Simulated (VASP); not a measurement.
Set up this calculation in VASP 6.6.1, as the native input.

| Quantity | Value |
| --- | --- |
| Task | single point |
| Functional | PBE |
| Potentials or basis | VASP PAW PBE potentials, release 64 (Ti_sv, Si) |
| Cutoff | 400 eV |
| k mesh | 14 × 14 × 14 |
| Occupations | fermi-dirac, width 0.05 eV |
| Spin | no spin polarisation |
| Dipole correction | no |
| k mesh for the DOS | 21 × 21 × 21 |
| Occupations for the DOS | tetrahedron |
| Further INCAR settings | ALGO = Normal; EDIFF = 1e-06; NBANDS = 15 |

Crystal: TiSi (CsCl type).

```
CELL_PARAMETERS angstrom
2.29459 0.00000 0.00000
0.00000 2.29459 0.00000
0.00000 0.00000 2.29459
ATOMIC_POSITIONS crystal
Ti 0.00000 0.00000 0.00000
Si 0.50000 0.50000 0.50000
```

These files were run (other wordings do the same):

POSCAR

```
TiSi
1.0
    2.2945859398      0.0000000000      0.0000000000
    0.0000000000      2.2945859398      0.0000000000
    0.0000000000      0.0000000000      2.2945859398
Ti Si
1 1
Direct
    0.0000000000      0.0000000000      0.0000000000
    0.5000000000      0.5000000000      0.5000000000
```

INCAR.step1

```
  PREC = Accurate
  ENCUT = 400
  EDIFF = 1E-6
  ISMEAR = -1
  SIGMA = 0.05
  LREAL = F
  LASPH = T
  NELM = 120
  ALGO = Normal
  ISIF = 2
  LWAVE = F
  LCHARG = T
  LMAXMIX = 4
  GGA = PE
  NBANDS = 15
  GGA_COMPAT = F
  NEDOS = 2001
  LORBIT = 11
```

KPOINTS.step1

```
Automatic mesh
0
Gamma
  14 14 14
```

INCAR.step2

```
  PREC = Accurate
  ENCUT = 400
  EDIFF = 1E-6
  ISMEAR = -5
  SIGMA = 0.05
  LREAL = F
  LASPH = T
  NELM = 120
  ALGO = Normal
  ISIF = 2
  LWAVE = F
  LCHARG = F
  LMAXMIX = 4
  GGA = PE
  LORBIT = 10
  NBANDS = 15
  NEDOS = 1001
  ICHARG = 11
  GGA_COMPAT = F
```

KPOINTS.step2

```
Automatic mesh
0
Gamma
  21 21 21
```

Potentials or basis: VASP PAW PBE potentials, release 64 (Ti_sv, Si).

The run is started by

```console
$ cat potpaw_PBE.64/Ti_sv/POTCAR potpaw_PBE.64/Si/POTCAR > POTCAR
$ cp INCAR.step1 INCAR
$ cp KPOINTS.step1 KPOINTS
$ mpirun -np 1 vasp_std > vasp.out
$ cp INCAR.step2 INCAR
$ cp KPOINTS.step2 KPOINTS
$ mpirun -np 1 vasp_std > vasp.out
```

It gave:

```yaml
Valence_electrons_inside_the_program's_atomic_spheres: Ti 13.32; Si 2.50
```

Run time: 41 s on 1 thread of Intel(R) Xeon(R) Processor (Emerald Rapids), with other jobs on the host, peak memory 0.15 GiB.
